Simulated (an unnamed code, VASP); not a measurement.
# KH3F4: VASP beside the unnamed code

```xyz
16
Lattice="3.7016 2.1371 3.8159 -3.7016 2.1371 3.8159 0.0000 -4.2743 3.8159" Properties=species:S:1:pos:R:3 pbc="T T T"
K     0.0000    0.0000    0.0000
K     0.0000    0.0000    5.7239
H     0.7044    1.2201    2.8620
H     0.7044   -1.2201    2.8620
H    -0.7044    1.2201    8.5859
H     1.4089    0.0000    8.5859
H    -1.4089    0.0000    2.8620
H    -0.7044   -1.2201    8.5859
F     2.5045   -0.0637    4.7699
F     1.3075    2.1371    6.6779
F    -2.5045    0.0637    6.6779
F     1.1971   -2.2009    6.6779
F     0.0000    0.0000    2.8620
F     0.0000    0.0000    8.5859
F    -1.1971    2.2009    4.7699
F    -1.3075   -2.1371    4.7699
```

Alike in both runs: task electric field gradients; functional r2SCAN; k mesh 4 × 4 × 4; occupations fermi-dirac, width 0.02 eV; no spin polarisation.

|  | VASP | unnamed code |
| --- | --- | --- |
| version | VASP 6.6.1 | unnamed code |
| potentials or method | VASP PAW PBE potentials, release 64 (K_sv, H, F) | plane-wave PAW, scalar-relativistic |
| plane-wave cutoff (eV) | 520 | 500 |
| valence electrons in the cell | 80 | 80 |

VASP gave:

```
gap on the k mesh at the Fermi level (eV)                     : 8.52
pressure (GPa)                                                : 0.0
traceless stress, the component that is largest in VASP (GPa) : -0.10
rms of the force components (eV/Å)                            : 0.009
size of Vzz on the site where it differs most (V/Å²)          : 182.6
```

**Question.** Which values does the unnamed code return?

**Answer.** gap on the k mesh at the Fermi level (eV): 8.55; pressure (GPa): 0.1; traceless stress, the component that is largest in VASP (GPa): 0.17; rms of the force components (eV/Å): 0.083; size of Vzz on the site where it differs most (V/Å²): 189.4.

VASP's potentials were made for PBE, not for r2SCAN. Atom by atom the forces differ by 0.091 eV/Å (rms over components). The functional is the same, so the differences come from potentials, cutoffs and numerics.

Time and hardware:

|  | VASP | unnamed code |
| --- | --- | --- |
| wall time | not given | 14 s |
| run on | 1 core | 1 thread |
| processor | Intel Xeon 8259CL | Intel Xeon Platinum 8488C (Sapphire Rapids) |
| launch command | `mpirun -np 1 vasp_std > vasp.out` | `dft run input.yaml --threads 1 --pin off --max-ram 3072MiB --backend cpu --events-out ev --progress --plain --runs-dir out` |

Each run was timed once on a host shared with other jobs, which can slow it. A run may also have computed things that aren't shown. The unnamed code was a development build. These times show the scale of the cost.
